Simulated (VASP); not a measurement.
# Os4C in VASP: relaxation of the atoms with LDA

Aim: the relaxation of the atoms of Os4C with LDA.

Everything below comes from runs of VASP 6.6.1. Logs are shortened: lines on timing, memory, paths and dates and some standing lists are left out, and cuts for length are marked.

## (1) The cell of the first run

The cell holds a slab with vacuum, 5 atoms: a = 2.715 Å, b = 2.715 Å, c = 21.866 Å, α = 90.00°, β = 90.00°, γ = 120.00°.

## (2) Relaxation of the atoms, LDA

INCAR

```
SYSTEM = Os4C
  PREC = Accurate
  ENCUT = 520
  EDIFF = 1E-6
  ISMEAR = 0
  SIGMA = 0.1
  LREAL = .FALSE.
  LASPH = .TRUE.
  NELM = 100
  ALGO = Normal
  ISIF = 2
  LWAVE = .FALSE.
  LCHARG = .FALSE.
  LDIPOL = .TRUE.
  IDIPOL = 3
  DIPOL = 0.5 0.5 0.368
  IBRION = 2
  NSW = 36
  EDIFFG = -0.025
```

KPOINTS

```
regular mesh
0
G
  12 12 1
  0 0 0
```

POSCAR

```
Os4C
1.0
    2.7145740629      0.0000000000      0.0000000000
   -1.3572870314      2.3508900989      0.0000000000
    0.0000000000      0.0000000000     21.8661488866
Os C
4 1
Selective dynamics
Direct
    0.6666666667      0.3333333333      0.1829311609  F F F
    0.3333333333      0.6666666667      0.2811020214  F F F
    0.6666666667      0.3333333333      0.3787246389  F F F
    0.3333333333      0.6666666667      0.4740729124  F F F
    0.6666666667      1.3333333333      0.5252034553  F F T
```

Potentials or basis: VASP PAW LDA potentials, release 64 (Os, C).

Command:

```
$ cat potpaw_LDA.64/Os/POTCAR potpaw_LDA.64/C/POTCAR > POTCAR
$ mpirun -np 1 vasp_std > vasp.out
```

OUTCAR:

```text
SYSTEM = Os4C
   PREC = Accurate
   ENCUT = 520
   EDIFF = 1E-6
   ISMEAR = 0
   LREAL = .FALSE.
   LASPH = .TRUE.
   NELM = 100
   ISIF = 2
   IBRION = 2
   NSW = 36
   EDIFFG = -0.025

 ion  position               nearest neighbor table
   1  0.667  0.333  0.183-   2 2.66   2 2.66   2 2.66
   2  0.333  0.667  0.281-   3 2.65   3 2.65   3 2.65   1 2.66   1 2.66   1 2.66
   3  0.667  0.333  0.379-   4 2.61   4 2.61   4 2.61   2 2.65   2 2.65   2 2.65
   4  0.333  0.667  0.474-   5 1.93   5 1.93   5 1.93   3 2.61   3 2.61   3 2.61
   5  0.667  0.333  0.525-   4 1.93   4 1.93   4 1.93

  LATTYP: Found a hexagonal cell.
 ALAT       =     2.7145740629
 C/A-ratio  =     8.0550938674

  Lattice vectors:

 A1 = (   2.7145740629,   0.0000000000,   0.0000000000)
 A2 = (  -1.3572870314,   2.3508900989,   0.0000000000)
 A3 = (   0.0000000000,   0.0000000000,  21.8661488866)

Analysis of symmetry for initial positions (statically):
=====================================================================
 Subroutine PRICEL returns:
 Original cell was already a primitive cell.

 Routine SETGRP: Setting up the symmetry group for a
 hexagonal supercell.

 Subroutine GETGRP returns: Found  6 space group operations
 (whereof  6 operations were pure point group operations)
 out of a pool of 24 trial point group operations.

The static configuration has the point symmetry C_3v.

Analysis of symmetry for dynamics (positions and initial velocities):
=====================================================================
 Subroutine PRICEL returns:
 Original cell was already a primitive cell.

 Routine SETGRP: Setting up the symmetry group for a
 hexagonal supercell.

 Subroutine GETGRP returns: Found  6 space group operations
 (whereof  6 operations were pure point group operations)
 out of a pool of 24 trial point group operations.

The dynamic configuration has the point symmetry C_3v.

Analysis of constrained symmetry for selective dynamics:
=====================================================================
 Subroutine PRICEL returns:
 Original cell was already a primitive cell.

 Routine SETGRP: Setting up the symmetry group for a
 hexagonal supercell.

 Subroutine GETGRP returns: Found  6 space group operations
[... 115 lines left out ...]
   NUPDOWN=      -1.0000    fix difference up-down
   EMIN   =  10.00;   EMAX   =-10.00  energy-range for DOS
   EFERMI =   0.00;   METHOD = LEGACY
   ISMEAR =     0;   SIGMA  =   0.10  broadening in eV -4-tet -1-fermi 0-gaus
   EFERMI_NEDOS =   21; number of points for ismear=-14 and -15
   IALGO  =     38    algorithm
   IMIX   =      4    mixing-type and parameters
     AMIX     =   0.40;   BMIX     =  1.00
     AMIX_MAG =   1.60;   BMIX_MAG =  1.00
  volume/ion in A,a.u.               =      27.91       188.34
  Fermi-wavevector in a.u.,A,eV,Ry     =   1.042174  1.969423 14.777649  1.086127
  Thomas-Fermi vector in A             =   2.176827
   LORBIT       =      0    0 simple, 1 ext, 2 COOP (PROOUT), +10 PAW based schemes
   GGA     = CA    functional components
   LHFCALC =     F    Hartree Fock is set to
   AEXX    =    0.0000 exact exchange contribution
   IVDW    =     0    specifies the selected vdW correction
   LEPSILON=     F    determine dielectric tensor
   LRPA    =     F    only Hartree local field effects (RPA)
 conjugate gradient relaxation of ions
 non-spin polarized calculation
 Gauss-broadening in eV      SIGMA  =   0.10
  energy-cutoff  :      520.00
  volume of cell :      139.54
 maximum number of plane-waves:      3813
   NGX = 11   NGY = 11   NGZ = 81

 dipolmoment           0.000000      0.000000     -0.000015 electrons x Angstroem

--------------------------------------- Ionic step        1  -------------------------------------------

 number of electron      35.9999999 magnetization

 Free energy of the ion-electron system (eV)
  ---------------------------------------------------
  ext. energy  EPLUGINS =         0.00000000
  ---------------------------------------------------
  free energy    TOTEN  =       -55.89820687 eV

  energy without entropy =      -55.87720934  energy(sigma->0) =      -55.88770810

------------------------ aborting loop because EDIFF is reached ----------------------------------------

  FORCE on cell =-STRESS in cart. coord.  units (eV):
  Direction    XX          YY          ZZ          XY          YZ          ZX
  --------------------------------------------------------------------------------------
  -------------------------------------------------------------------------------------
  Total        5.7975318      5.7975318      4.8130567      0.0000000      0.0000000     -0.0000000
  in kB       66.5652237     66.5652237     55.2618271      0.0000000      0.0000000     -0.0000000
  external PRESSURE =      62.7974249 kB  Pullay stress =       0.0000000 kB
[... 65 lines left out ...]
--------------------------------------- Ionic step        3  -------------------------------------------

 number of electron      35.9999999 magnetization

 dipolmoment           0.000000      0.000000      0.012763 electrons x Angstroem

 Free energy of the ion-electron system (eV)
  ---------------------------------------------------
  ext. energy  EPLUGINS =         0.00000000
  ---------------------------------------------------
  free energy    TOTEN  =       -55.95337977 eV

  energy without entropy =      -55.93057861  energy(sigma->0) =      -55.94197919

 E-fermi :   0.9646     XC(G=0):  -7.0077

 val. band max:        0.9388504664   @ k =   0.1667   0.1667   0.0000
 cond. band min:       0.9957726200   @ k =   0.1667   0.0000   0.0000
 fundamental gap:      0.0569221537
 Fermi energy:         0.9646135027

 k-point     1 :       0.0000    0.0000    0.0000
  band No.  band energies     occupation
      1     -13.1297      2.00000
      2      -9.4085      2.00000
      3      -7.7360      2.00000
      4      -6.8313      2.00000
      5      -6.5969      2.00000
      6      -4.2168      2.00000
[... 464 lines left out ...]
     21       2.4998      0.00000
     22       2.5910      0.00000

------------------------ aborting loop because EDIFF is reached ----------------------------------------

 vacuum level on the upper side and lower side of the slab       (xc-potential included)         0.024        -0.359

  FORCE on cell =-STRESS in cart. coord.  units (eV):
  Direction    XX          YY          ZZ          XY          YZ          ZX
  --------------------------------------------------------------------------------------
  -------------------------------------------------------------------------------------
  Total        3.7813759      3.7813759      2.7703262      0.0000000      0.0000000      0.0000000
  in kB       43.4164306     43.4164306     31.8079126      0.0000000      0.0000000      0.0000000
  external PRESSURE =      39.5469246 kB  Pullay stress =       0.0000000 kB
[... 20 lines left out ...]
  FREE ENERGIE OF THE ION-ELECTRON SYSTEM (eV)
  ---------------------------------------------------
  free  energy   TOTEN  =       -55.9533797732 eV

  energy  without entropy=      -55.9305786078  energy(sigma->0) =      -55.94197919

 reached required accuracy - stopping structural energy minimisation

 vacuum level on the upper side and lower side of the slab         6.857         6.465
```

Wall time 6.7 min (1 thread of Intel Xeon 8481C, shared host); peak memory 0.24 GiB.

Results:

* Free energy: -55.9534 eV
* Energy gained by relaxing: 11.0 meV/atom
* Ionic steps: 3
* Band gap on the k mesh: zero (bands 18 and 19 overlap by 2.24 eV)

Step by step:
```csv
step,energy change (eV),largest force on free atoms (eV/Å),pressure (GPa)
1,0.0000,1.4780,6.28
2,-0.0549,0.0979,4.11
3,-0.0552,0.0007,3.95
```

Final structure:
```yaml
crystal:
  lattice:
    - [2.71457, 0.00000, 0.00000]
    - [-1.35729, 2.35089, 0.00000]
    - [0.00000, 0.00000, 21.86615]
  atoms:
    - { symbol: Os, position: [0.66667, 0.33333, 0.18293] }
    - { symbol: Os, position: [0.33333, 0.66667, 0.28110] }
    - { symbol: Os, position: [0.66667, 0.33333, 0.37872] }
    - { symbol: Os, position: [0.33333, 0.66667, 0.47407] }
    - { symbol: C, position: [0.66667, 0.33333, 0.52872] }
```

Caveat: spin-orbit coupling is left out, which moves the levels of the heavy elements.

The gap in the log of VASP goes by the Fermi energy; the results here count the filled bands.